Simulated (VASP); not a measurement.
## Cl: single point with PBEsol

The system is Cl.

```
CELL_PARAMETERS angstrom
4.45796 0.00000 0.00000
-2.22898 3.86071 0.00000
0.00000 0.00000 5.05770
ATOMIC_POSITIONS crystal
Cl 0.22540 0.00000 0.33333
Cl 0.00000 0.22540 0.66667
Cl 0.77460 0.77460 0.00000
```

```json
{"Program": "VASP 6.6.1", "Task": "single point", "Functional": "PBEsol", "Potentials or basis": "VASP PAW PBE potentials, release 64 (Cl)", "Cutoff": "500 eV", "k mesh": "6 × 6 × 4", "Occupations": "gaussian, width 0.1 eV", "Spin": "no spin polarisation"}
```

The pressure is 0.9 GPa, the largest force is 0.052 eV/Å and the band gap on the k mesh is zero (an odd number of electrons rules out a gap without spin polarisation).

Forces in eV/Å, atoms in the order of the input:
```
Cl   0.052  0.000  0.000
Cl  -0.026  0.045  0.000
Cl  -0.026 -0.045  0.000
```

Stress tensor (GPa, compression positive):
```
-1.45  0.00  0.00
 0.00 -1.45  0.00
 0.00  0.00  5.50
```

Levels at points of the mesh, in eV from the Fermi level:
| k point | band 8 | band 9 | band 10 | band 11 | band 12 | band 13 | band 14 | band 15 |
| --- | --- | --- | --- | --- | --- | --- | --- | --- |
| (0.00, 0.00, 0.00) | -2.53 | -1.80 | -0.29 | -0.29 | -0.01 | 6.07 | 8.09 | 8.09 |
| (0.50, 0.00, 0.00) | -2.57 | -2.10 | -0.13 | -0.01 | 0.56 | 7.11 | 8.21 | 9.45 |
| (0.00, 0.00, 0.50) | -2.24 | -2.16 | -0.46 | -0.43 | -0.43 | 7.87 | 7.87 | 8.38 |
| (0.50, 0.00, 0.50) | -2.23 | -1.78 | -0.51 | 0.17 | 0.17 | 7.47 | 8.82 | 9.02 |

Run time: 29 s on 1 thread of Intel Xeon 8481C, with other jobs on the host, peak memory 0.21 GiB.

Caveat: the stress differs along the axes, from -1 to 5 GPa; the PAW data sets were made with another functional, which shifts forces and pressure a little; an odd number of electrons without spin polarisation forces a metal; a magnetic or distorted state may lie lower.
